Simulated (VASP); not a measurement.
# SnO (Cmc2_1) in VASP: further runs, part 2 of 2

VASP 6.6.1. Earlier steps stand in the parts before.

### Step 5. Single point, PBE

INCAR

```
PREC = Accurate ; ENCUT = 520
EDIFF = 1E-6 ; ISMEAR = 0
SIGMA = 0.1 ; LREAL = F
LASPH = T ; NELM = 80
ALGO = Normal ; ISIF = 2
LWAVE = F ; LCHARG = F
GGA = PE ; NBANDS = 50
```

KPOINTS

```
Automatic mesh
0
Gamma
  4 4 2
```

POSCAR

```
SnO
1.0
    2.5000000000     -2.8600000000      0.0000000000
    2.5000000000      2.8600000000      0.0000000000
    0.0000000000      0.0000000000     11.1200000000
Sn O
4 4
Direct
    0.0000000000      0.0000000000      0.0000000000
    0.0000000000      0.0000000000      0.5000000000
    0.5590000000      0.4410000000      0.2540000000
    0.4410000000      0.5590000000      0.7540000000
    0.9300000000      0.4300000000      0.3800000000
    0.0700000000      0.5700000000      0.8800000000
    0.5700000000      0.0700000000      0.3800000000
    0.4300000000      0.9300000000      0.8800000000
```

Potentials or basis: VASP PAW PBE potentials, release 64 (Sn_d, O).

On the command line:

```bash
$ cat potpaw_PBE.64/Sn_d/POTCAR potpaw_PBE.64/O/POTCAR > POTCAR
$ mpirun -np 1 vasp_std > vasp.out
```

OUTCAR:

```text
PREC = Accurate
   ENCUT = 520
   EDIFF = 1E-6
   ISMEAR = 0
   LREAL = F
   LASPH = T
   NELM = 80
   ISIF = 2
   GGA = PE

 ion  position               nearest neighbor table
   1  0.000  0.000  0.000-   6 2.15   8 2.15   6 2.53   8 2.53   4 3.72   4 3.72   4 3.72
   2  0.000  0.000  0.500-   5 2.15   7 2.15   7 2.53   5 2.53   3 3.72   3 3.72   3 3.72
   3  0.559  0.441  0.254-   5 1.99   7 1.99   7 2.77   5 2.77   2 3.72   2 3.72   2 3.72
   4  0.441  0.559  0.754-   6 1.99   8 1.99   6 2.77   8 2.77   1 3.72   1 3.72   1 3.72
   5  0.930  0.430  0.380-   7 1.80   3 1.99   2 2.15   2 2.53   3 2.77
   6  0.070  0.570  0.880-   8 1.80   4 1.99   1 2.15   1 2.53   4 2.77
   7  0.570  0.070  0.380-   5 1.80   3 1.99   2 2.15   2 2.53   3 2.77
[... 947 lines left out ...]
  external PRESSURE =     101.2155977 kB  Pullay stress =       0.0000000 kB

 VOLUME and BASIS-vectors are now :
 -----------------------------------------------------------------------------
  energy-cutoff  :      520.00
  volume of cell :      159.02
      direct lattice vectors                 reciprocal lattice vectors
     2.500000000 -2.860000000  0.000000000     0.200000000 -0.174825175  0.000000000
     2.500000000  2.860000000  0.000000000     0.200000000  0.174825175  0.000000000
     0.000000000  0.000000000 11.120000000     0.000000000  0.000000000  0.089928058

 POSITION                                       TOTAL-FORCE (eV/Angst)
 -----------------------------------------------------------------------------------
      0.00000      0.00000      0.00000        -0.000000      0.919099     -1.019425
      0.00000      0.00000      5.56000        -0.000000     -0.919099     -1.019425
      2.50000     -0.33748      2.82448        -0.000000      2.252196     -1.193361
      2.50000      0.33748      8.38448        -0.000000     -2.252196     -1.193361
      3.40000     -1.43000      4.22560         8.831278     -0.594272      1.106393
      1.60000      1.43000      9.78560        -8.831278      0.594272      1.106393
      1.60000     -1.43000      4.22560        -8.831278     -0.594272      1.106393
      3.40000      1.43000      9.78560         8.831278      0.594272      1.106393
 -----------------------------------------------------------------------------------
    total drift:                                0.000000     -0.000000      0.001054

  FREE ENERGIE OF THE ION-ELECTRON SYSTEM (eV)
  ---------------------------------------------------
  free  energy   TOTEN  =       -37.8780621255 eV

  energy  without entropy=      -37.8630636412  energy(sigma->0) =      -37.87056288
```

OSZICAR:

```text
N       E                     dE             d eps       ncg     rms          rms(c)
DAV:   1     0.104671486927E+04    0.10467E+04   -0.37924E+04  1532   0.234E+03
DAV:   2     0.170812840679E+03   -0.87590E+03   -0.83846E+03  1432   0.680E+02
DAV:   3    -0.294171783378E+02   -0.20023E+03   -0.18757E+03  1606   0.245E+02
DAV:   4    -0.474182743237E+02   -0.18001E+02   -0.17620E+02  1672   0.767E+01
DAV:   5    -0.480813436974E+02   -0.66307E+00   -0.66028E+00  1696   0.148E+01    0.192E+01
DAV:   6    -0.397331961571E+02    0.83481E+01   -0.45208E+01  1930   0.643E+01    0.131E+01
DAV:   7    -0.379218778708E+02    0.18113E+01   -0.97400E+00  1864   0.201E+01    0.360E+00
DAV:   8    -0.379025793949E+02    0.19298E-01   -0.13650E+00  1878   0.659E+00    0.200E+00
DAV:   9    -0.378912106943E+02    0.11369E-01   -0.17863E-01  2192   0.346E+00    0.111E+00
DAV:  10    -0.378771256547E+02    0.14085E-01   -0.95991E-02  2048   0.283E+00    0.228E-01
DAV:  11    -0.378778320457E+02   -0.70639E-03   -0.95303E-03  1720   0.825E-01    0.903E-02
DAV:  12    -0.378780557294E+02   -0.22368E-03   -0.16477E-03  1782   0.338E-01    0.440E-02
DAV:  13    -0.378780840527E+02   -0.28323E-04   -0.26329E-04  1776   0.899E-02    0.382E-02
DAV:  14    -0.378780637853E+02    0.20267E-04   -0.56567E-05  1894   0.548E-02    0.923E-03
DAV:  15    -0.378780621482E+02    0.16370E-05   -0.15156E-05  1758   0.245E-02    0.430E-03
DAV:  16    -0.378780621255E+02    0.22777E-07   -0.14836E-06  1046   0.629E-03
   1 F= -.37878062E+02 E0= -.37870563E+02  d E =-.149985E-01
```

Wall time 52 s (1 thread of Intel Xeon 6975P-C (Granite Rapids), shared host); peak memory 0.27 GiB.

What came out:

```
Free energy            : -37.8781 eV
Pressure               : 10.1 GPa
Largest force          : 8.920 eV/Å
Band gap on the k mesh : zero (bands 40 and 41 overlap by 0.35 eV)
```

Forces in eV/Å, atoms in the order of the input:
```
Sn   0.000  0.919 -1.019
Sn   0.000 -0.919 -1.019
Sn   0.000  2.252 -1.193
Sn   0.000 -2.252 -1.193
O    8.831 -0.594  1.106
O   -8.831  0.594  1.106
O   -8.831 -0.594  1.106
O    8.831  0.594  1.106
```

Stress tensor (GPa, compression positive):
```
30.74  0.00  0.00
 0.00  0.19  0.00
 0.00  0.00 -0.57
```

Caveat: the k points lie up to 0.42 Å⁻¹ apart; semilocal functionals underestimate gaps, and a narrow one can read as zero; spin-orbit coupling is left out, which moves the levels of the heavy elements; forces of over 1 eV/Å act on the atoms, so gaps and moduli don't describe the material at rest.

### Step 6. The runs side by side

```tsv
k mesh	gap on the mesh (eV)	pressure (GPa)	largest force (eV/Å)
1 × 1 × 1	-	16.0	6.85
2 × 2 × 1	0.03	9.4	8.31
4 × 4 × 1	none	10.2	9.11
4 × 4 × 2	none	10.1	8.92
```

Alike in all rows: task single point; level PBE; potentials or basis VASP PAW PBE potentials, release 64 (Sn_d, O); no spin polarisation; cell as given; cutoff (eV) 520; smearing gaussian 0.1 eV.

Caveats: all runs use coarse meshes; spin-orbit coupling is left out, which moves the levels of the heavy elements; forces of over 1 eV/Å act on the atoms, so gaps and moduli don't describe the material at rest; semilocal functionals underestimate gaps, and a narrow one can read as zero (at least some runs); the smearing spreads over this small gap (at least some runs).

Absolute energies hang on the potentials; compare differences alone.
